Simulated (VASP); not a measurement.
Input of a VASP 6.6.1 run:

Contents of INCAR:

```
SYSTEM = ZnSe
PREC     = Accurate       ! precision mode
ENCUT    = 500            ! plane-wave cutoff, eV
EDIFF    = 1E-6           ! SCF threshold, eV
ISMEAR   = 0              ! smearing method
SIGMA    = 0.01           ! smearing width, eV
LREAL    = .FALSE.        ! projectors in reciprocal space
LASPH    = .TRUE.         ! aspherical terms in the spheres
NELM     = 120            ! most SCF steps
ALGO     = Normal         ! electronic algorithm
ISIF     = 2              ! what is computed and relaxed
LWAVE    = .FALSE.        ! write WAVECAR
LCHARG   = .FALSE.        ! write CHGCAR
GGA      = PE             ! functional
NBANDS   = 16             ! bands
GGA_COMPAT= .FALSE.
```

KPOINTS

```
Automatic mesh
0
G
  8 8 8
  0 0 0
```

POSCAR

```
ZnSe
1.0
   -0.0240276655      2.8711030090      2.8951306744
    2.8711030090     -0.0240276655      2.8951306744
    2.8470753435      2.8470753435      0.0000000000
Zn Se
1 1
Direct
   -0.0012438518     -0.0012438518      0.0012438518
    0.2512438518      0.2512438518      0.2487561482
```

Potentials or basis: VASP PAW PBE potentials, release 64 (Zn, Se).

Launch:

```bash
$ cat potpaw_PBE.64/Zn/POTCAR potpaw_PBE.64/Se/POTCAR > POTCAR
$ mpirun -np 1 vasp_std > vasp.out
```

**Question.** Estimate the band gap on the k mesh.

**Answer.** 1.04 eV.

**Question.** Predict the pressure.

**Answer.** -0.5 GPa.

Stress tensor (GPa, compression positive):
```
-0.43  0.63  0.00
 0.63 -0.43  0.00
 0.00  0.00 -0.73
```

Run time: the PBE single point behind this (2 atoms in its input) took 64 s (wall time) on one MPI rank of Intel Xeon 8481C. The host was shared with other jobs, which can slow a run.
